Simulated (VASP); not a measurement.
# HfN (Fm-3m) in VASP: further runs

The runs below take HfN through single point, with LDA, RPBE.

Everything below comes from runs of VASP 6.6.1. Logs are shortened: lines on timing, memory, paths and dates and some standing lists are left out, and cuts for length are marked.

## Step 1: The cell of the first run

It takes space group Fm-3m (No. 225, cubic). Conventional cell: a = 4.512 Å, b = 4.512 Å, c = 4.512 Å, α = 90.00°, β = 90.00°, γ = 90.00°. Hf (site symmetry m-3m) has 6 N at 2.26 Å within 3.0 Å. N (site symmetry m-3m) has 6 Hf at 2.26 Å within 3.0 Å.

## Step 2: Single point, LDA

INCAR

```
ALGO = Normal
EDIFF = 1E-6
ENCUT = 600
GGA = CA
GGA_COMPAT = False
ISIF = 2
ISMEAR = -1
LASPH = True
LCHARG = False
LREAL = False
LWAVE = False
NBANDS = 14
NELM = 120
PREC = Accurate
SIGMA = 0.1
```

KPOINTS

```
k-points
0
Gamma
  11 11 11
```

POSCAR

```
HfN
1.0
    3.1904660000      0.0000000000      0.0000000000
    1.5952330000      2.7630246059      0.0000000000
    1.5952330000      0.9210082020      2.6050045806
Hf N
1 1
Direct
    0.0000000000      0.0000000000      0.0000000000
    0.5000000000      0.5000000000      0.5000000000
```

Potentials or basis: VASP PAW LDA potentials, release 64 (Hf_pv, N).

Launch:

```bash
cat potpaw_LDA.64/Hf_pv/POTCAR potpaw_LDA.64/N/POTCAR > POTCAR
mpirun -np 1 vasp_std > vasp.out
```

OUTCAR:

```text
EDIFF = 1E-6
   ENCUT = 600
   GGA = CA
   ISIF = 2
   ISMEAR = -1
   LASPH = True
   LREAL = False
   NELM = 120
   PREC = Accurate

 ion  position               nearest neighbor table
   1  0.000  0.000  0.000-   2 2.26   2 2.26   2 2.26   2 2.26   2 2.26   2 2.26
   2  0.500  0.500  0.500-   1 2.26   1 2.26   1 2.26   1 2.26   1 2.26   1 2.26

  LATTYP: Found a face centered cubic cell.
 ALAT       =     4.5120002875

  Lattice vectors:

 A1 = (   3.1904660000,   0.0000000000,   0.0000000000)
 A2 = (   1.5952330000,   2.7630246059,   0.0000000000)
 A3 = (   1.5952330000,   0.9210082020,   2.6050045806)

Analysis of symmetry for initial positions (statically):
=====================================================================
 Subroutine PRICEL returns:
 Original cell was already a primitive cell.

 Routine SETGRP: Setting up the symmetry group for a
 face centered cubic supercell.

 Subroutine GETGRP returns: Found 48 space group operations
 (whereof 48 operations were pure point group operations)
 out of a pool of 48 trial point group operations.

The static configuration has the point symmetry O_h .

Analysis of symmetry for dynamics (positions and initial velocities):
=====================================================================
 Subroutine PRICEL returns:
 Original cell was already a primitive cell.

 Routine SETGRP: Setting up the symmetry group for a
 face centered cubic supercell.

 Subroutine GETGRP returns: Found 48 space group operations
 (whereof 48 operations were pure point group operations)
 out of a pool of 48 trial point group operations.

The dynamic configuration has the point symmetry O_h .

 Subroutine INISYM returns: Found 48 space group operations
 (whereof 48 operations are pure point group operations),
 and found     1 'primitive' translations

----------------------------------------------------------------------------------------

                                     Primitive cell

  volume of cell :      22.9640

  direct lattice vectors                    reciprocal lattice vectors
     3.190466000  0.000000000  0.000000000     0.313433837 -0.180961110 -0.127958828
     1.595233000  2.763024606  0.000000000     0.000000000  0.361922220 -0.127958828
     1.595233000  0.921008202  2.605004581     0.000000000  0.000000000  0.383876484

  length of vectors
     3.190466000  3.190466000  3.190466000     0.383876484  0.383876484  0.383876484

  position of ions in fractional coordinates (direct lattice)
     0.000000000  0.000000000  0.000000000
     0.500000000  0.500000000  0.500000000

  ion indices of the primitive-cell ions
   primitive index   ion index
                 1           1
                 2           2

----------------------------------------------------------------------------------------

 KPOINTS: k-points

Automatic generation of k-mesh.
 Grid dimensions read from file:
 generate k-points for:   11   11   11

 Generating k-lattice:

  Cartesian coordinates                     Fractional coordinates (reciprocal lattice)
     0.028493985 -0.016451010 -0.011632621     0.090909091  0.000000000  0.000000000
     0.000000000  0.032902020 -0.011632621     0.000000000  0.090909091  0.000000000
     0.000000000  0.000000000  0.034897862     0.000000000  0.000000000  0.090909091

  Length of vectors
     0.034897862  0.034897862  0.034897862

  Shift w.r.t. Gamma in fractional coordinates (k-lattice)
     0.000000000  0.000000000  0.000000000

 Subroutine IBZKPT returns following result:
 ===========================================

 Found     56 irreducible k-points:

 Following reciprocal coordinates:
            Coordinates               Weight
  0.000000  0.000000  0.000000      1.000000
  0.090909 -0.000000  0.000000      8.000000
  0.181818  0.000000 -0.000000      8.000000
  0.272727 -0.000000 -0.000000      8.000000
  0.363636  0.000000 -0.000000      8.000000
  0.454545  0.000000  0.000000      8.000000
[... 16 lines left out ...]
 -0.272727  0.181818  0.000000     24.000000
 -0.181818  0.181818 -0.000000     12.000000
 [... further k-points ...]
   k-points           NKPTS =     56   k-points in BZ     NKDIM =     56   number of bands    NBANDS=     14
   number of dos      NEDOS =    301   number of ions     NIONS =      2
   total plane-waves  NPLWV =  21952
   dimension x,y,z NGX =    28 NGY =   28 NGZ =   28
   dimension x,y,z NGXF=    56 NGYF=   56 NGZF=   56
   ions per type =               1   1
   NGX,Y,Z   is equivalent  to a cutoff of  14.59, 14.59, 14.59 a.u.
   NGXF,Y,Z  is equivalent  to a cutoff of  29.18, 29.18, 29.18 a.u.
 SYSTEM =  unknown system
   PREC   = accura    normal or accurate (medium, high low for compatibility)
   ISTART =      0    job   : 0-new  1-cont  2-samecut
   ICHARG =      2    charge: 1-file 2-atom 10-const
   ISPIN  =      1    spin polarized calculation?
   LNONCOLLINEAR =      F non collinear calculations
   LSORBIT =      F    spin-orbit coupling
   LASPH  =      T    aspherical Exc in radial PAW
   ENCUT  =  600.0 eV  44.10 Ry    6.64 a.u.   6.37  6.37  6.37*2*pi/ulx,y,z
   NELM   =    120;   NELMIN=  2; NELMDL= -5     # of ELM steps
   EDIFF  = 0.1E-05   stopping-criterion for ELM
   LREAL  =      F    real-space projection
   EDIFFG = 0.1E-04   stopping-criterion for IOM
   NSW    =      0    number of steps for IOM
   IBRION =     -1    ionic relax: 0-MD 1-quasi-New 2-CG
   NFREE  =      0    steps in history (QN), initial steepest desc. (CG)
   ISIF   =      2    stress and relaxation
   ISYM   =      2    0-nonsym 1-usesym 2-fastsym
   POTIM  = 0.5000    time-step for ionic-motion
   TEBEG  =    0.0;   TEEND  =   0.0 temperature during run
   PSTRESS=    0.0 pullay stress
   NELECT =      15.0000    total number of electrons
   NUPDOWN=      -1.0000    fix difference up-down
   EMIN   =  10.00;   EMAX   =-10.00  energy-range for DOS
   EFERMI =   0.00;   METHOD = LEGACY
   ISMEAR =    -1;   SIGMA  =   0.10  broadening in eV -4-tet -1-fermi 0-gaus
   EFERMI_NEDOS =   21; number of points for ismear=-14 and -15
   IALGO  =     38    algorithm
   IMIX   =      4    mixing-type and parameters
     AMIX     =   0.40;   BMIX     =  1.00
     AMIX_MAG =   1.60;   BMIX_MAG =  1.00
  volume/ion in A,a.u.               =      11.48        77.48
  Fermi-wavevector in a.u.,A,eV,Ry     =   1.420440  2.684242 27.451780  2.017649
  Thomas-Fermi vector in A             =   2.541355
   LORBIT       =      0    0 simple, 1 ext, 2 COOP (PROOUT), +10 PAW based schemes
   GGA     = CA    functional components
   LHFCALC =     F    Hartree Fock is set to
   AEXX    =    0.0000 exact exchange contribution
   IVDW    =     0    specifies the selected vdW correction
   LEPSILON=     F    determine dielectric tensor
   LRPA    =     F    only Hartree local field effects (RPA)
 non-spin polarized calculation
  energy-cutoff  :      600.00
  volume of cell :       22.96
 maximum number of plane-waves:       781
 NGX is ok and might be reduce to    28

 number of electron      15.0000002 magnetization

 Free energy of the ion-electron system (eV)
  ---------------------------------------------------
  ext. energy  EPLUGINS =         0.00000000
  ---------------------------------------------------
  free energy    TOTEN  =       -23.85367954 eV

  energy without entropy =      -23.83105363  energy(sigma->0) =      -23.84236659

 E-fermi :   8.1832     XC(G=0): -13.0004

 val. band max:        8.1673482672   @ k =   0.4545   0.1818   0.0000
 cond. band min:       8.2013381082   @ k =  -0.0909   0.0909   0.0000
 fundamental gap:      0.0339898410
 Fermi energy:         8.1832091488

 k-point     1 :       0.0000    0.0000    0.0000
  band No.  band energies     occupation
      1     -22.6910      2.00000
      2     -22.6910      2.00000
      3     -22.6910      2.00000
      4      -9.0258      2.00000
      5       5.2760      2.00000
      6       5.2761      2.00000
      7       5.2761      2.00000
      8       7.8361      1.93973
      9       7.8361      1.93973
     10       7.8361      1.93973
     11      10.1465      0.00000
     12      10.1465      0.00000
     13      10.2563      0.00000
     14      17.8901      0.00000

 k-point     2 :       0.0909   -0.0000    0.0000
  band No.  band energies     occupation
      1     -22.7780      2.00000
      2     -22.6982      2.00000
      3     -22.6982      2.00000
      4      -8.8302      2.00000
      5       4.4903      2.00000
      6       4.7992      2.00000
      7       4.7992      2.00000
      8       8.0532      1.57163
      9       8.1126      1.33928
     10       8.1126      1.33928
     11      10.7800      0.00000
     12      10.7800      0.00000
     13      10.8273      0.00000
     14      18.5276      0.00000

 k-point     3 :       0.1818    0.0000   -0.0000
  band No.  band energies     occupation
      1     -23.0035      2.00000
      2     -22.7176      2.00000
      3     -22.7176      2.00000
      4      -8.2942      2.00000
      5       2.9945      2.00000
      6       3.8862      2.00000
      7       3.8863      2.00000
      8       8.4044      0.19738
      9       8.8053      0.00397
     10       8.8053      0.00397
     11      12.0830      0.00000
     12      12.2495      0.00000
     13      12.2495      0.00000
     14      19.5917      0.00000
[... 324 lines left out ...]
 k-point    23 :      -0.2727    0.1818    0.0000
  band No.  band energies     occupation
      1     -23.4070      2.00000
      2     -22.9728      2.00000
      3     -22.7615      2.00000
      4      -6.9619      2.00000
      5       0.5866      2.00000
      6       2.3874      2.00000
      7       3.0230      2.00000
      8       9.6353      0.00000
      9      10.1093      0.00000
     10      11.7832      0.00000
     11      12.6195      0.00000
     12      15.5424      0.00000
     13      16.6804      0.00000
     14      19.5652      0.00000

 k-point    24 :      -0.1818    0.1818   -0.0000
  band No.  band energies     occupation
      1     -23.2515      2.00000
      2     -22.8979      2.00000
      3     -22.7271      2.00000
      4      -7.4545      2.00000
      5       1.2990      2.00000
      6       2.7173      2.00000
      7       3.4910      2.00000
      8       9.0900      0.00023
      9       9.2583      0.00004
     10      11.3106      0.00000
     11      11.5132      0.00000
     12      14.5105      0.00000
     13      15.4219      0.00000
     14      19.5864      0.00000

 [... further k-points ...]

------------------------ aborting loop because EDIFF is reached ----------------------------------------

  FORCE on cell =-STRESS in cart. coord.  units (eV):
  Direction    XX          YY          ZZ          XY          YZ          ZX
  --------------------------------------------------------------------------------------
  -------------------------------------------------------------------------------------
  Total       -1.3609684     -1.3609684     -1.3609684      0.0000000     -0.0000000     -0.0000000
  in kB      -94.9535650    -94.9535650    -94.9535650      0.0000000     -0.0000000     -0.0000000
  external PRESSURE =     -94.9535650 kB  Pullay stress =       0.0000000 kB

 VOLUME and BASIS-vectors are now :
 -----------------------------------------------------------------------------
  energy-cutoff  :      600.00
  volume of cell :       22.96
      direct lattice vectors                 reciprocal lattice vectors
     3.190466000  0.000000000  0.000000000     0.313433837 -0.180961110 -0.127958828
     1.595233000  2.763024606  0.000000000     0.000000000  0.361922220 -0.127958828
     1.595233000  0.921008202  2.605004581     0.000000000  0.000000000  0.383876484

 POSITION                                       TOTAL-FORCE (eV/Angst)
 -----------------------------------------------------------------------------------
      0.00000      0.00000      0.00000        -0.000000     -0.000000      0.000000
      3.19047      1.84202      1.30250         0.000000      0.000000      0.000000
 -----------------------------------------------------------------------------------
    total drift:                                0.000000      0.000000      0.000000

  FREE ENERGIE OF THE ION-ELECTRON SYSTEM (eV)
  ---------------------------------------------------
  free  energy   TOTEN  =       -23.8536795437 eV

  energy  without entropy=      -23.8310536268  energy(sigma->0) =      -23.84236659
```

Wall time 31 s (1 thread of Intel Xeon 8481C, shared host); peak memory 0.16 GiB.

What came out:

| Quantity | Value |
| --- | --- |
| Free energy | -23.8537 eV |
| Pressure | -9.5 GPa |
| Band gap on the k mesh | zero (an odd number of electrons rules out a gap without spin polarisation) |

Levels at points of the mesh, in eV from the Fermi level:
```csv
k point,band 6,band 7,band 8,band 9,band 10,band 11
"(0.00, 0.00, 0.00)",-2.91,-2.91,-0.35,-0.35,-0.35,1.96
```

Caveat: the cell stands under tension; spin-orbit coupling is left out, which moves the levels of the heavy elements; an odd number of electrons without spin polarisation forces a metal; a magnetic or distorted state may lie lower.

## Step 3: Single point, RPBE

INCAR

```
ALGO     = Normal         # electronic algorithm
EDIFF    = 1E-6           # SCF threshold, eV
ENCUT    = 600            # plane-wave cutoff, eV
GGA      = RP             # functional
GGA_COMPAT= F            
ISIF     = 2              # what is computed and relaxed
ISMEAR   = -1             # smearing method
LASPH    = T              # aspherical terms in the spheres
LCHARG   = F              # write CHGCAR
LREAL    = F              # projectors in reciprocal space
LWAVE    = F              # write WAVECAR
NBANDS   = 14             # bands
NELM     = 120            # most SCF steps
PREC     = Accurate       # precision mode
SIGMA    = 0.1            # smearing width, eV
```

KPOINTS is that of step 2.

POSCAR is that of step 2.

Potentials or basis: VASP PAW PBE potentials, release 64 (Hf_pv, N).

Launch:

```bash
cat potpaw_PBE.64/Hf_pv/POTCAR potpaw_PBE.64/N/POTCAR > POTCAR
mpirun -np 1 vasp_std > vasp.out
```

It took 25 s on 1 thread of Intel Xeon 8481C, shared host; peak memory 0.17 GiB.

Results (log left out):

- Free energy: -20.7615 eV
- Pressure: 8.8 GPa
- Band gap on the k mesh: zero (an odd number of electrons rules out a gap without spin polarisation)

Levels at points of the mesh, in eV from the Fermi level:
```tsv
k point	band 6	band 7	band 8	band 9	band 10	band 11
(0.00, 0.00, 0.00)	-3.02	-3.02	-0.30	-0.30	-0.30	1.84
```

Caveat: the cell stands under pressure; the PAW data sets were made with another functional, which shifts forces and pressure a little; spin-orbit coupling is left out, which moves the levels of the heavy elements; an odd number of electrons without spin polarisation forces a metal; a magnetic or distorted state may lie lower.

The gap in the log of VASP goes by the Fermi energy; the results here count the filled bands.